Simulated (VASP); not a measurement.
# TmSb2Cl2 (P-3m1) in VASP: further runs

TmSb2Cl2 is run at these levels: PBE; tasks: single point.

Everything below comes from runs of VASP 6.6.1. Logs are shortened: lines on timing, memory, paths and dates and some standing lists are left out, and cuts for length are marked.

### Step 1. The cell of the first run

The structure is trigonal, space group P-3m1 (No. 164). Conventional cell: a = 4.247 Å, b = 4.247 Å, c = 10.204 Å, α = 90.00°, β = 90.00°, γ = 120.00°. Within 4.0 Å of Tm (site symmetry -3m) lie 6 Sb at 3.00 Å. Within 4.0 Å of Sb (site symmetry 3m) lie 3 Tm at 3.00 Å and 3 Cl at 3.07 Å. Within 4.0 Å of Cl (site symmetry 3m) lie 3 Sb at 3.07 Å and 3 Cl at 3.92 Å.

The cell was generated, and may not be a known phase.

### Step 2. Single point, PBE

INCAR reads:

```
PREC = Accurate ; ENCUT = 690
EDIFF = 1E-6 ; ISMEAR = 0
SIGMA = 0.1 ; LREAL = False
LASPH = True ; NELM = 300
ALGO = All ; ISIF = 2
LWAVE = False ; LCHARG = False
GGA = PE ; NBANDS = 32
GGA_COMPAT = False ; LMAXMIX = 6
ISEARCH = 1 ; KPAR = 4
```

KPOINTS reads:

```
Automatic mesh
0
Gamma
  6 6 2
```

POSCAR reads:

```
TmSb2Cl2
1.0
    4.2465728604      0.0000000030      0.0000000000
   -2.1232864328      3.6776399746      0.0000000000
    0.0000000000      0.0000000000     10.2039721973
Tm Sb Cl
1 2 2
Direct
    0.0000000000      0.0000000000      0.5000000000
    0.6666666667      0.3333333333      0.6698305926
    0.3333333333      0.6666666667      0.3301694074
    0.6666666667      0.3333333333      0.1498310479
    0.3333333333      0.6666666667      0.8501689521
```

Potentials or basis: VASP PAW PBE potentials, release 64 (Tm, Sb, Cl).

Launch:

```sh
cat potpaw_PBE.64/Tm/POTCAR potpaw_PBE.64/Sb/POTCAR potpaw_PBE.64/Cl/POTCAR > POTCAR
mpirun -np 4 vasp_std > vasp.out
```

OUTCAR:

```text
PREC = Accurate
   ENCUT = 690
   EDIFF = 1E-6
   ISMEAR = 0
   LREAL = False
   LASPH = True
   NELM = 300
   ISIF = 2
   GGA = PE

 ion  position               nearest neighbor table
   1  0.000  0.000  0.500-   2 3.00   3 3.00   3 3.00   2 3.00   2 3.00   3 3.00
   2  0.667  0.333  0.670-   1 3.00   1 3.00   1 3.00   5 3.07   5 3.07   5 3.07
   3  0.333  0.667  0.330-   1 3.00   1 3.00   1 3.00   4 3.07   4 3.07   4 3.07
   4  0.667  0.333  0.150-   3 3.07   3 3.07   3 3.07
   5  0.333  0.667  0.850-   2 3.07   2 3.07   2 3.07

  LATTYP: Found a hexagonal cell.
 ALAT       =     4.2465728604
 C/A-ratio  =     2.4028722767

  Lattice vectors:

 A1 = (   4.2465728604,   0.0000000030,   0.0000000000)
 A2 = (  -2.1232864328,   3.6776399746,   0.0000000000)
 A3 = (   0.0000000000,   0.0000000000,  10.2039721973)

Analysis of symmetry for initial positions (statically):
=====================================================================
 Subroutine PRICEL returns:
 Original cell was already a primitive cell.

 Routine SETGRP: Setting up the symmetry group for a
 hexagonal supercell.

 Subroutine GETGRP returns: Found 12 space group operations
 (whereof 12 operations were pure point group operations)
 out of a pool of 24 trial point group operations.

The static configuration has the point symmetry D_3d.

Analysis of symmetry for dynamics (positions and initial velocities):
=====================================================================
 Subroutine PRICEL returns:
 Original cell was already a primitive cell.

 Routine SETGRP: Setting up the symmetry group for a
 hexagonal supercell.

 Subroutine GETGRP returns: Found 12 space group operations
 (whereof 12 operations were pure point group operations)
 out of a pool of 24 trial point group operations.

The dynamic configuration has the point symmetry D_3d.

 Subroutine INISYM returns: Found 12 space group operations
 (whereof 12 operations are pure point group operations),
 and found     1 'primitive' translations

----------------------------------------------------------------------------------------

                                     Primitive cell

  volume of cell :     159.3592

  direct lattice vectors                    reciprocal lattice vectors
     4.246572860  0.000000003  0.000000000     0.235484009  0.135956756  0.000000000
    -2.123286433  3.677639975  0.000000000    -0.000000000  0.271913512  0.000000000
     0.000000000  0.000000000 10.203972197     0.000000000  0.000000000  0.098001051

  length of vectors
     4.246572860  4.246572860 10.203972197     0.271913512  0.271913512  0.098001051

  position of ions in fractional coordinates (direct lattice)
     0.000000000  0.000000000  0.500000000
     0.666666667  0.333333333  0.669830593
     0.333333333  0.666666667  0.330169407
     0.666666667  0.333333333  0.149831048
     0.333333333  0.666666667  0.850168952

  ion indices of the primitive-cell ions
   primitive index   ion index
                 1           1
                 2           2
                 3           3
                 4           4
                 5           5

----------------------------------------------------------------------------------------

 KPOINTS: Automatic mesh

Automatic generation of k-mesh.
 Grid dimensions read from file:
 generate k-points for:    6    6    2

 Generating k-lattice:

  Cartesian coordinates                     Fractional coordinates (reciprocal lattice)
     0.039247335  0.022659459  0.000000000     0.166666667 -0.000000000  0.000000000
    -0.000000000  0.045318919  0.000000000     0.000000000  0.166666667  0.000000000
     0.000000000  0.000000000  0.049000526     0.000000000  0.000000000  0.500000000

  Length of vectors
     0.045318919  0.045318919  0.049000526

  Shift w.r.t. Gamma in fractional coordinates (k-lattice)
     0.000000000  0.000000000  0.000000000

 Subroutine IBZKPT returns following result:
 ===========================================

 Found     14 irreducible k-points:

 Following reciprocal coordinates:
            Coordinates               Weight
  0.000000  0.000000  0.000000      1.000000
  0.166667 -0.000000  0.000000      6.000000
  0.333333  0.000000  0.000000      6.000000
  0.500000  0.000000  0.000000      3.000000
  0.166667  0.166667  0.000000      6.000000
  0.333333  0.166667  0.000000     12.000000
  0.333333  0.333333  0.000000      2.000000
  0.000000  0.000000  0.500000      1.000000
  0.166667 -0.000000  0.500000      6.000000
  0.333333  0.000000  0.500000      6.000000
  0.500000  0.000000  0.500000      3.000000
  0.166667  0.166667  0.500000      6.000000
  0.333333  0.166667  0.500000     12.000000
  0.333333  0.333333  0.500000      2.000000
   k-points           NKPTS =     14   k-points in BZ     NKDIM =     14   number of bands    NBANDS=     32
   number of dos      NEDOS =    301   number of ions     NIONS =      5
   total plane-waves  NPLWV = 116640
   dimension x,y,z NGX =    36 NGY =   36 NGZ =   90
   dimension x,y,z NGXF=    72 NGYF=   72 NGZF=  180
   ions per type =               1   2   2
   NGX,Y,Z   is equivalent  to a cutoff of  14.09, 14.09, 14.66 a.u.
   NGXF,Y,Z  is equivalent  to a cutoff of  28.19, 28.19, 29.33 a.u.
 SYSTEM =  unknown system
   PREC   = accura    normal or accurate (medium, high low for compatibility)
   ISTART =      0    job   : 0-new  1-cont  2-samecut
   ICHARG =      2    charge: 1-file 2-atom 10-const
   ISPIN  =      1    spin polarized calculation?
   LNONCOLLINEAR =      F non collinear calculations
   LSORBIT =      F    spin-orbit coupling
   LASPH  =      T    aspherical Exc in radial PAW
   ENCUT  =  690.0 eV  50.71 Ry    7.12 a.u.   9.10  9.10 21.85*2*pi/ulx,y,z
   NELM   =    300;   NELMIN=  2; NELMDL= -5     # of ELM steps
   EDIFF  = 0.1E-05   stopping-criterion for ELM
   LREAL  =      F    real-space projection
   EDIFFG = 0.1E-04   stopping-criterion for IOM
   NSW    =      0    number of steps for IOM
   IBRION =     -1    ionic relax: 0-MD 1-quasi-New 2-CG
   NFREE  =      0    steps in history (QN), initial steepest desc. (CG)
   ISIF   =      2    stress and relaxation
   ISYM   =      2    0-nonsym 1-usesym 2-fastsym
   POTIM  = 0.5000    time-step for ionic-motion
   TEBEG  =    0.0;   TEEND  =   0.0 temperature during run
   PSTRESS=    0.0 pullay stress
   NELECT =      47.0000    total number of electrons
   NUPDOWN=      -1.0000    fix difference up-down
   EMIN   =  10.00;   EMAX   =-10.00  energy-range for DOS
   EFERMI =   0.00;   METHOD = LEGACY
   ISMEAR =     0;   SIGMA  =   0.10  broadening in eV -4-tet -1-fermi 0-gaus
   EFERMI_NEDOS =   21; number of points for ismear=-14 and -15
   IALGO  =     58    algorithm
   IMIX   =      4    mixing-type and parameters
     AMIX     =   0.40;   BMIX     =  1.00
     AMIX_MAG =   1.60;   BMIX_MAG =  1.00
  volume/ion in A,a.u.               =      31.87       215.08
  Fermi-wavevector in a.u.,A,eV,Ry     =   1.089720  2.059273 16.156791  1.187491
  Thomas-Fermi vector in A             =   2.225930
   LORBIT       =      0    0 simple, 1 ext, 2 COOP (PROOUT), +10 PAW based schemes
   GGA     = PE    functional components
   LHFCALC =     F    Hartree Fock is set to
   AEXX    =    0.0000 exact exchange contribution
   IVDW    =     0    specifies the selected vdW correction
   LEPSILON=     F    determine dielectric tensor
   LRPA    =     F    only Hartree local field effects (RPA)
 non-spin polarized calculation
 Gauss-broadening in eV      SIGMA  =   0.10
  energy-cutoff  :      690.00
  volume of cell :      159.36
 maximum number of plane-waves:      6630
   NGX = 19   NGY = 19   NGZ = 43

 number of electron      47.0000007 magnetization

 Free energy of the ion-electron system (eV)
  ---------------------------------------------------
  ext. energy  EPLUGINS =         0.00000000
  ---------------------------------------------------
  free energy    TOTEN  =       -15.87127933 eV

  energy without entropy =      -15.79194571  energy(sigma->0) =      -15.83161252

 E-fermi :   2.3973     XC(G=0):  -8.5673

 val. band max:        2.3875917444   @ k =   0.3333   0.1667   0.5000
 cond. band min:       2.4093752419   @ k =   0.1667   0.1667   0.0000
 fundamental gap:      0.0217834975
 Fermi energy:         2.3972999580

 k-point     1 :       0.0000    0.0000    0.0000
  band No.  band energies     occupation
      1     -47.0911      2.00000
      2     -20.5165      2.00000
      3     -20.4218      2.00000
      4     -20.4218      2.00000
      5     -12.0436      2.00000
      6     -11.9201      2.00000
[... 24 lines left out ...]
     31       7.5559      0.00000
     32       8.3410      0.00000

 k-point     2 :       0.1667   -0.0000    0.0000
  band No.  band energies     occupation
      1     -47.0905      2.00000
      2     -20.5096      2.00000
      3     -20.4488      2.00000
      4     -20.4275      2.00000
      5     -11.9897      2.00000
      6     -11.8809      2.00000
[... 24 lines left out ...]
     31       8.1727      0.00000
     32       8.5389      0.00000

 k-point     3 :       0.3333    0.0000    0.0000
  band No.  band energies     occupation
      1     -47.0894      2.00000
      2     -20.5045      2.00000
      3     -20.4934      2.00000
      4     -20.4388      2.00000
      5     -11.8747      2.00000
      6     -11.8041      2.00000
[... 24 lines left out ...]
     31       8.2836      0.00000
     32       8.9554      0.00000

 k-point     4 :       0.5000    0.0000    0.0000
  band No.  band energies     occupation
      1     -47.0888      2.00000
      2     -20.5293      2.00000
      3     -20.4879      2.00000
      4     -20.4445      2.00000
      5     -11.8091      2.00000
      6     -11.7708      2.00000
[... 304 lines left out ...]
     31       8.4176      0.00000
     32       8.8404      0.00000

 k-point    13 :       0.3333    0.1667    0.5000
  band No.  band energies     occupation
      1     -47.0888      2.00000
      2     -20.5148      2.00000
      3     -20.4885      2.00000
      4     -20.4587      2.00000
      5     -11.8104      2.00000
      6     -11.7705      2.00000
[... 24 lines left out ...]
     31       8.7564      0.00000
     32       9.1309      0.00000

 k-point    14 :       0.3333    0.3333    0.5000
  band No.  band energies     occupation
      1     -47.0885      2.00000
      2     -20.4947      2.00000
      3     -20.4947      2.00000
      4     -20.4854      2.00000
      5     -11.7659      2.00000
      6     -11.7659      2.00000
[... 24 lines left out ...]
     31       9.3920      0.00000
     32       9.7654      0.00000

------------------------ aborting loop because EDIFF is reached ----------------------------------------

  FORCE on cell =-STRESS in cart. coord.  units (eV):
  Direction    XX          YY          ZZ          XY          YZ          ZX
  --------------------------------------------------------------------------------------
  -------------------------------------------------------------------------------------
  Total        1.3374143      1.3374143     -0.2771759     -0.0000000      0.0000000     -0.0000000
  in kB       13.4461977     13.4461977     -2.7866921     -0.0000000      0.0000000     -0.0000000
  external PRESSURE =       8.0352345 kB  Pullay stress =       0.0000000 kB

 VOLUME and BASIS-vectors are now :
 -----------------------------------------------------------------------------
  energy-cutoff  :      690.00
  volume of cell :      159.36
      direct lattice vectors                 reciprocal lattice vectors
     4.246572860  0.000000003  0.000000000     0.235484009  0.135956756  0.000000000
    -2.123286433  3.677639975  0.000000000    -0.000000000  0.271913512  0.000000000
     0.000000000  0.000000000 10.203972197     0.000000000  0.000000000  0.098001051

 POSITION                                       TOTAL-FORCE (eV/Angst)
 -----------------------------------------------------------------------------------
      0.00000      0.00000      5.10199        -0.000000      0.000000      0.000000
      2.12329      1.22588      6.83493        -0.000000      0.000000      0.149646
     -0.00000      2.45176      3.36904         0.000000     -0.000000     -0.149646
      2.12329      1.22588      1.52887        -0.000000     -0.000000      0.114974
     -0.00000      2.45176      8.67510         0.000000      0.000000     -0.114974
 -----------------------------------------------------------------------------------
    total drift:                                0.000000     -0.000000      0.000000

  FREE ENERGIE OF THE ION-ELECTRON SYSTEM (eV)
  ---------------------------------------------------
  free  energy   TOTEN  =       -15.8712793340 eV

  energy  without entropy=      -15.7919525705  energy(sigma->0) =      -15.83161595
```

Run time: 5.2 min. Hardware: 4 MPI ranks of Intel Xeon Platinum 8375C at 2.90GHz (Ice Lake), shared host; peak memory 0.49 GiB.

Results:

```
Free energy            : -15.8713 eV
Pressure               : 0.8 GPa
Largest force          : 0.150 eV/Å
Band gap on the k mesh : zero (an odd number of electrons rules out a gap without spin polarisation)
```

Forces in eV/Å, atoms in the order of the input:
```
Tm   0.000  0.000  0.000
Sb   0.000  0.000  0.150
Sb   0.000  0.000 -0.150
Cl   0.000  0.000  0.115
Cl   0.000  0.000 -0.115
```

Stress tensor (GPa, compression positive):
```
 1.34  0.00  0.00
 0.00  1.34  0.00
 0.00  0.00 -0.28
```

Levels at points of the mesh, in eV from the Fermi level:
```csv
k point,band 20,band 21,band 22,band 23,band 24,band 25,band 26,band 27,band 28,band 29
"(0.00, 0.00, 0.00)",-0.31,-0.16,-0.14,-0.14,-0.14,1.19,1.57,1.58,3.27,3.27
"(0.50, 0.00, 0.00)",-0.19,-0.14,-0.13,-0.10,-0.01,0.35,0.61,0.77,2.07,4.85
"(0.00, 0.00, 0.50)",-0.34,-0.16,-0.15,-0.14,-0.14,1.02,1.58,1.60,3.27,3.27
"(0.50, 0.00, 0.50)",-0.19,-0.14,-0.11,-0.07,-0.07,0.43,0.60,0.82,2.10,4.81
```

Caveat: spin-orbit coupling is left out, which moves the levels of the heavy elements; this functional lacks dispersion, which binds layers or chains, so the pressure and a relaxed spacing across them are unreliable; an odd number of electrons without spin polarisation forces a metal; a magnetic or distorted state may lie lower; the run has no spin polarisation; semilocal functionals describe open f shells poorly, which spoils levels, moments and volumes.

### Step 3. Single point, PBE

This run uses another cell than the first one, of 31.99 Å³/atom.

INCAR reads:

```
SYSTEM = TmSb2Cl2
ALGO = Normal
EDIFF = 1E-6
ENCUT = 500
GGA = PE
GGA_COMPAT = .False.
ISIF = 2
ISMEAR = 0
LASPH = .True.
LCHARG = .False.
LMAXMIX = 6
LREAL = .False.
LWAVE = .False.
NBANDS = 24
NELM = 200
PREC = Accurate
SIGMA = 0.1
```

KPOINTS reads:

```
k-points
0
Gamma
  6 6 2
  0 0 0
```

POSCAR reads:

```
TmSb2Cl2
1.0
    4.0965981500      0.0000000000      0.0000000000
   -2.0482990800      3.5477580700      0.0000000000
    0.0000000000      0.0000000000     11.0067386200
Tm Sb Cl
1 2 2
Direct
    0.0000000000      0.0000000000      0.5000000000
    0.6666666700      0.3333333300      0.6607440100
    0.3333333300      0.6666666700      0.3392559900
    0.6666666700      0.3333333300      0.2154780000
    0.3333333300      0.6666666700      0.7845220000
```

Potentials or basis: VASP PAW PBE potentials, release 64 (Tm_3, Sb, Cl), 4f in core.

Launch:

```sh
cat potpaw_PBE.64/Tm_3/POTCAR potpaw_PBE.64/Sb/POTCAR potpaw_PBE.64/Cl/POTCAR > POTCAR
mpirun -np 1 vasp_std > vasp.out
```

Run time: 32 s. Hardware: 1 thread of Intel Xeon 6975P-C (Granite Rapids), shared host; peak memory 0.27 GiB.

The run converged. Its results:

| Property | Result |
| --- | --- |
| Free energy | -15.4835 eV |
| Pressure | 9.1 GPa |
| Largest force | 1.832 eV/Å |
| Band gap on the k mesh | zero (an odd number of electrons rules out a gap without spin polarisation) |

Forces in eV/Å, atoms in the order of the input:
```
Tm   0.000  0.000  0.000
Sb   0.000  0.000 -1.156
Sb   0.000  0.000  1.156
Cl   0.000  0.000 -1.832
Cl   0.000  0.000  1.832
```

Stress tensor (GPa, compression positive):
```
9.96 0.00 0.00
0.00 9.96 0.00
0.00 0.00 7.30
```

Levels at points of the mesh, in eV from the Fermi level:
```csv
k point,band 13,band 14,band 15,band 16,band 17,band 18,band 19,band 20
"(0.00, 0.00, 0.00)",-3.07,-2.37,-0.80,-0.80,0.06,1.14,1.14,2.32
"(0.50, 0.00, 0.00)",-3.78,-1.85,-0.23,-0.15,0.03,0.36,0.91,1.01
"(0.00, 0.00, 0.50)",-3.19,-2.29,-0.80,-0.80,0.04,1.14,1.14,2.32
"(0.50, 0.00, 0.50)",-3.80,-1.88,-0.19,-0.15,0.03,0.37,0.92,1.02
```

Caveat: the cell stands under pressure; spin-orbit coupling is left out, which moves the levels of the heavy elements; this functional lacks dispersion, which binds layers or chains, so the pressure and a relaxed spacing across them are unreliable; the 4f electrons are frozen in the core, so they carry no moment and show no levels; an odd number of electrons without spin polarisation forces a metal; a magnetic or distorted state may lie lower; the run has no spin polarisation.

The gap in the log of VASP goes by the Fermi energy; the results here count the filled bands.